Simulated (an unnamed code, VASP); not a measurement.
## ZrO2 in VASP and in the unnamed code

```xyz
3
Lattice="0.0000 2.5447 2.6697 2.5447 0.0000 2.6697 2.5447 2.5447 0.0000" Properties=species:S:1:pos:R:3 pbc="T T T"
Zr    0.0000    0.0000    0.0000
O     1.2724    1.2724    1.3348
O     3.8171    3.8171    4.0045
```

Change from the starting cell: uniaxial_z strain +4.9%.

Alike in both runs: task single point; functional PBE; k mesh 8 × 8 × 8; occupations fermi-dirac, width 0.02 eV; no spin polarisation.

|  | VASP | unnamed code |
| --- | --- | --- |
| version | VASP 6.6.1 | unnamed code |
| potentials or method | VASP PAW PBE potentials, release 64 (Zr_sv, O) | plane waves, PAW |
| plane-wave cutoff (eV) | 600 | 420 |
| valence electrons in the cell | 24 | 24 |

```csv
,VASP,unnamed code,unnamed code less VASP
gap on the k mesh at the Fermi level (eV),2.78,2.78,+0.005
pressure (GPa),-7.0,-7.1,-0.05
"traceless stress, the component that is largest in VASP (GPa)",-13.20,-13.21,-0.010
```

Run times:

|  | VASP | unnamed code |
| --- | --- | --- |
| wall time | not given | 0.69 s |
| run on | 1 core | 4 threads |
| processor | Intel Xeon Platinum 8259CL (Skylake/Cascade Lake) | not recorded |
| launch command | `mpirun -np 1 vasp_std > vasp.out` | `dft run input.yaml --threads 4 --pin off --max-ram 3686MiB --backend cpu --events-out ev --progress --plain --runs-dir out` |

Each time is that of a single run on a shared host, so it is rough. A run may also have computed things that aren't shown. The unnamed code was a development build.
